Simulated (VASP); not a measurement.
# RaB (P-6m2) in VASP: notebook, part 2 of 2

VASP 6.6.1. Earlier steps stand in the parts before.

## 3. Relaxation of shape and atoms at fixed volume, PBE (35.81 Å³/atom)

This run uses another cell than the first one, of 35.81 Å³/atom.

The input, INCAR:

```
ALGO     = Normal         # electronic algorithm
EDIFF    = 1E-7           # SCF threshold, eV
EDIFFG   = -0.04          # ionic threshold
ENCUT    = 500            # plane-wave cutoff, eV
GGA      = PE             # functional
GGA_COMPAT= False        
IBRION   = 2              # ionic algorithm
ISIF     = 4              # what is computed and relaxed
ISMEAR   = 0              # smearing method
LASPH    = True           # aspherical terms in the spheres
LCHARG   = False          # write CHGCAR
LREAL    = False          # projectors in reciprocal space
LWAVE    = False          # write WAVECAR
NELM     = 120            # most SCF steps
NELMIN   = 4            
NSW      = 60             # ionic steps
PREC     = Accurate       # precision mode
SIGMA    = 0.05           # smearing width, eV
```

The input, KPOINTS:

```
k-points
0
Gamma
  6 6 4
```

The input, POSCAR:

```
RaB
1.0
    4.5039545077      0.0000000000      0.0000000000
   -2.2519772538      3.9005390211      0.0000000000
    0.0000000000      0.0000000000      4.0773335034
Ra B
1 1
Direct
    0.0000000000      0.0000000000      0.0000000000
    0.6666666667      0.3333333333      0.5000000000
```

Potentials or basis: VASP PAW PBE potentials, release 64 (Ra_sv, B).

The run is started by

```sh
> cat potpaw_PBE.64/Ra_sv/POTCAR potpaw_PBE.64/B/POTCAR > POTCAR
> mpirun -np 1 vasp_std > vasp.out
```

OUTCAR:

```text
EDIFF = 1E-7
   EDIFFG = -0.04
   ENCUT = 500
   GGA = PE
   IBRION = 2
   ISIF = 4
   ISMEAR = 0
   LASPH = True
   LREAL = False
   NELM = 120
   NELMIN = 4
   NSW = 60
   PREC = Accurate

 ion  position               nearest neighbor table
   1  0.000  0.000  0.000-
   2  0.667  0.333  0.500-

  LATTYP: Found a hexagonal cell.
 ALAT       =     4.5039545077
 C/A-ratio  =     0.9052785716

  Lattice vectors:

 A1 = (   4.5039545077,   0.0000000000,   0.0000000000)
 A2 = (  -2.2519772538,   3.9005390211,   0.0000000000)
 A3 = (   0.0000000000,   0.0000000000,   4.0773335034)

Analysis of symmetry for initial positions (statically):
=====================================================================
 Subroutine PRICEL returns:
 Original cell was already a primitive cell.

 Routine SETGRP: Setting up the symmetry group for a
 hexagonal supercell.

 Subroutine GETGRP returns: Found 12 space group operations
 (whereof 12 operations were pure point group operations)
 out of a pool of 24 trial point group operations.

[... 165 lines left out ...]
 Fermi energy:         2.5701589960

 k-point     1 :       0.0000    0.0000    0.0000
  band No.  band energies     occupation
      1     -27.1913      2.00000
      2      -8.7383      2.00000
      3      -8.7383      2.00000
      4      -8.6162      2.00000
      5      -3.5914      2.00000
      6       2.8705      0.00000
      7       2.8705      0.00000
      8       3.8278      0.00000
      9       4.0393      0.00000
     10       5.0821      0.00000
[... 248 lines left out ...]
 k-point    21 :       0.3333    0.3333    0.5000
  band No.  band energies     occupation
      1     -27.1223      2.00000
      2      -9.4027      2.00000
      3      -9.0585      2.00000
      4      -9.0014      2.00000
      5      -2.6519      2.00000
      6       1.2345      2.00000
      7       2.3098      2.00000
      8       3.6700      0.00000
      9       5.7277      0.00000
     10       7.4478      0.00000

------------------------ aborting loop because EDIFF is reached ----------------------------------------

  FORCE on cell =-STRESS in cart. coord.  units (eV):
  Direction    XX          YY          ZZ          XY          YZ          ZX
  --------------------------------------------------------------------------------------
  -------------------------------------------------------------------------------------
  Total       -1.1128159     -1.1128159     -1.2324906     -0.0000000      0.0000000     -0.0000000
  in kB      -24.8908117    -24.8908117    -27.5676233     -0.0000000      0.0000000     -0.0000000
  external PRESSURE =     -25.7830823 kB  Pullay stress =       0.0000000 kB

 VOLUME and BASIS-vectors are now :
 -----------------------------------------------------------------------------
  energy-cutoff  :      500.00
  volume of cell :       71.63
      direct lattice vectors                 reciprocal lattice vectors
     4.503954508  0.000000000  0.000000000     0.222027109  0.128187411  0.000000000
    -2.251977254  3.900539021  0.000000000     0.000000000  0.256374823  0.000000000
     0.000000000  0.000000000  4.077333503     0.000000000  0.000000000  0.245258329

 POSITION                                       TOTAL-FORCE (eV/Angst)
 -----------------------------------------------------------------------------------
      0.00000      0.00000      0.00000        -0.000000      0.000000      0.000000
      2.25198      1.30018      2.03867         0.000000     -0.000000      0.000000
 -----------------------------------------------------------------------------------
    total drift:                               -0.000000      0.000000      0.000000

  FREE ENERGIE OF THE ION-ELECTRON SYSTEM (eV)
  ---------------------------------------------------
  free  energy   TOTEN  =        -5.2995400298 eV

  energy  without entropy=       -5.2960451020  energy(sigma->0) =       -5.29779257

 reached required accuracy - stopping structural energy minimisation
```

OSZICAR:

```text
N       E                     dE             d eps       ncg     rms          rms(c)
DAV:   1     0.852450988231E+02    0.85245E+02   -0.48525E+03   420   0.101E+03
DAV:   2     0.997252068353E+00   -0.84248E+02   -0.82811E+02   620   0.217E+02
DAV:   3    -0.536949768103E+01   -0.63667E+01   -0.63226E+01   514   0.601E+01
DAV:   4    -0.552389682405E+01   -0.15440E+00   -0.15359E+00   582   0.123E+01
DAV:   5    -0.553176602504E+01   -0.78692E-02   -0.78628E-02   590   0.216E+00    0.726E+00
DAV:   6    -0.530471123685E+01    0.22705E+00   -0.61671E-01   470   0.339E+00    0.407E+00
DAV:   7    -0.529798679610E+01    0.67244E-02   -0.18473E-01   654   0.200E+00    0.346E+00
DAV:   8    -0.529807632098E+01   -0.89525E-04   -0.33370E-03   478   0.464E-01    0.415E+00
DAV:   9    -0.529942392991E+01   -0.13476E-02   -0.14098E-02   608   0.838E-01    0.712E-01
DAV:  10    -0.529947311041E+01   -0.49180E-04   -0.45800E-04   470   0.139E-01    0.424E-01
DAV:  11    -0.529953016560E+01   -0.57055E-04   -0.16780E-04   486   0.861E-02    0.170E-01
DAV:  12    -0.529953889634E+01   -0.87307E-05   -0.19761E-05   488   0.332E-02    0.316E-02
DAV:  13    -0.529953988131E+01   -0.98496E-06   -0.39134E-06   510   0.150E-02    0.227E-03
DAV:  14    -0.529953999425E+01   -0.11294E-06   -0.64282E-07   516   0.495E-03    0.386E-03
DAV:  15    -0.529954002982E+01   -0.35572E-07   -0.17406E-07   472   0.265E-03
   1 F= -.52995400E+01 E0= -.52977926E+01  d E =-.529954E+01
```

CONTCAR:

```text
RaB
   1.00000000000000
     4.5039545076999996    0.0000000000000000    0.0000000000000000
    -2.2519772537999998    3.9005390211000002    0.0000000000000000
     0.0000000000000000    0.0000000000000000    4.0773335034000002
  Ra              B
     1     1
Direct
     0.0000000000000000    0.0000000000000000    0.0000000000000000
     0.6666666667000030    0.3333333332999970    0.5000000000000000

  0.00000000E+00  0.00000000E+00  0.00000000E+00
  0.00000000E+00  0.00000000E+00  0.00000000E+00
```

Wall time 30 s (1 thread of Intel Xeon 8259CL, shared host); peak memory 0.2 GiB.

Results:

```
Free energy             : -5.2995 eV
Pressure after relaxing : -2.6 GPa
Band gap on the k mesh  : zero (an odd number of electrons rules out a gap without spin polarisation)
```

Stress tensor (GPa, compression positive):
```
-2.49  0.00  0.00
 0.00 -2.49  0.00
 0.00  0.00 -2.76
```

Final structure:
```
Ra B
1.0
     4.50395    0.00000    0.00000
    -2.25198    3.90054    0.00000
     0.00000    0.00000    4.07733
Ra B
1 1
Direct
  0.00000 0.00000 0.00000
  0.66667 0.33333 0.50000
```

Caveat: the k points lie up to 0.39 Å⁻¹ apart in the final cell, too coarse for converged energies and pressures of a metal; spin-orbit coupling is left out, which moves the levels of the heavy elements; an odd number of electrons without spin polarisation forces a metal; a magnetic or distorted state may lie lower.
